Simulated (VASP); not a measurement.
A run of VASP 6.6.1 is set up as follows.

INCAR

```
SYSTEM = AlRu
ALGO = Normal ; DIPOL = 0.5 0.5 0.350
EDIFF = 1E-6 ; ENCUT = 400
GGA = PE ; GGA_COMPAT = .FALSE.
IDIPOL = 3 ; ISIF = 2
ISMEAR = 1 ; LASPH = .TRUE.
LCHARG = .FALSE. ; LDIPOL = .TRUE.
LREAL = .FALSE. ; LWAVE = .FALSE.
NBANDS = 63 ; NELM = 120
NELMDL = -8 ; PREC = Accurate
SIGMA = 0.1
```

File KPOINTS:

```
k-points
0
G
  12 8 1
  0 0 0
```

The input POSCAR:

```
AlRu
1.0
    3.0037825000      0.0000000000      0.0000000000
    0.0000000000      4.2479899698      0.0000000000
    0.0000000000      0.0000000000     32.3100208462
Ru Al
6 6
Direct
    0.0000000000      0.0000000000      0.1857009015
    0.0000000000      0.5000000000      0.2511404922
    0.0000000000      0.0000000000      0.3163111242
    0.0000000000      0.5000000000      0.3815317033
    0.0000000000      0.0000000000      0.4485085321
    0.0000000000      0.5000000000      0.5166713013
    0.5000000000      0.5000000000      0.1857009015
    0.5000000000      0.0000000000      0.2508652094
    0.5000000000      0.5000000000      0.3162356660
    0.5000000000      0.0000000000      0.3826669946
    0.5000000000      0.5000000000      0.4470737247
    0.5000000000      1.0000000000      0.5123879632
```

Potentials or basis: VASP PAW PBE potentials, release 64 (Ru_pv, Al).

Run with:

```bash
$ cat potpaw_PBE.64/Ru_pv/POTCAR potpaw_PBE.64/Al/POTCAR > POTCAR
$ mpirun -np 1 vasp_std > vasp.out
```

Q: Predict the largest force.

A: 0.838 eV/Å.

Q: What does it give for the band gap on the k mesh?

A: Zero (bands 51 and 52 overlap by 1.79 eV).

Forces in eV/Å, atoms in the order of the input:
```
Ru   0.000  0.000  0.005
Ru   0.000  0.000 -0.038
Ru   0.000  0.000  0.023
Ru   0.000  0.000  0.234
Ru   0.000  0.000 -0.112
Ru   0.000  0.000 -0.838
Al   0.000  0.000 -0.004
Al   0.000  0.000  0.003
Al   0.000  0.000 -0.016
Al   0.000  0.000 -0.011
Al   0.000  0.000  0.446
Al   0.000  0.000  0.307
```

Timing: the PBE single point behind this (12 atoms in its input) took 54 min on one MPI rank of Intel Xeon 8259CL. The host was shared with other jobs, which can slow a run.
